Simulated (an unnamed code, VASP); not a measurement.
## One calculation of SnO2, two programs

Contents of INCAR:

```
PREC = Accurate ; ENCUT = 600
EDIFF = 1E-6 ; ISMEAR = -1
SIGMA = 0.01 ; LREAL = F
LASPH = T ; NELM = 120
ALGO = Normal ; ISIF = 2
LWAVE = F ; LCHARG = F
GGA = PE ; NBANDS = 35
GGA_COMPAT = F
```

The input KPOINTS:

```
regular mesh
0
Gamma
  4 4 6
```

POSCAR

```
SnO2
1.0
    4.8274600320      0.0000000000      0.0000000000
    0.0000000000      4.8274600320      0.0000000000
    0.0000000000      0.0000000000      3.2379533422
Sn O
2 4
Direct
    0.4999999998      0.4999999998      0.4999999997
    0.0000000000      0.0000000000      0.0000000000
    0.1931271451      0.8068728545      0.4999999997
    0.8068728545      0.1931271451      0.4999999997
    0.3068728547      0.3068728547      0.0000000000
    0.6931271449      0.6931271449      0.0000000000
```

Input for the unnamed code:

```yaml
crystal:
  lattice:
    - [4.827460032, 0.0, 0.0]
    - [0.0, 4.827460032, 0.0]
    - [0.0, 0.0, 3.2379533422]
  atoms:
    - { symbol: Sn, position: [0.4999999998, 0.4999999998, 0.4999999997] }
    - { symbol: Sn, position: [0.0, 0.0, 0.0] }
    - { symbol: O, position: [0.1931271451, 0.8068728545, 0.4999999997] }
    - { symbol: O, position: [0.8068728545, 0.1931271451, 0.4999999997] }
    - { symbol: O, position: [0.3068728547, 0.3068728547, 0.0] }
    - { symbol: O, position: [0.6931271449, 0.6931271449, 0.0] }
basis:
  ecutwfc: 420.0
  ecutrho_ratio: 4
  xc_grid: 2
  precision: f64
hamiltonian:
  pseudopotentials: { kind: paw, paw: { folder: soft_1 } }
  xc: pbe
scf:
  max_iter: 60
  occupations: { method: fermi_dirac, width: 0.01 }
kpoints:
  mp_grid: { grid: [4, 4, 6] }
  band_path: { path: [VBM, CBM], npoints: 1 }
checkpoint:
  write: "../edges0.hse06.run"
  compress: false
  write_wavefunctions: true
  write_every: 100000
```

Alike in both runs: task single point; functional PBE; k mesh 4 × 4 × 6; occupations fermi-dirac, width 0.01 eV; no spin polarisation.

```csv
,VASP,unnamed code
version,VASP 6.6.1,unnamed code
potentials or method,"VASP PAW PBE potentials, release 64 (Sn_d, O)",plane-wave PAW DFT
plane-wave cutoff (eV),600,420
valence electrons in the cell,52,52
```

|  | VASP | unnamed code | unnamed code less VASP |
| --- | --- | --- | --- |
| gap on the k mesh at the Fermi level (eV) | 0.68 | 0.69 | +0.013 |

Time and hardware:

- unnamed code: 2.1 s of wall time on 4 threads of an AMD EPYC 7R13 (Zen 3), started by `dft run input.yaml --threads 4 --pin off --max-ram 42393MiB --backend cpu --events-out ev --progress --plain --runs-dir out`.

Each run was timed once on a host shared with other jobs, which can slow it. A run may also have computed things that aren't shown. The unnamed code was a development build.
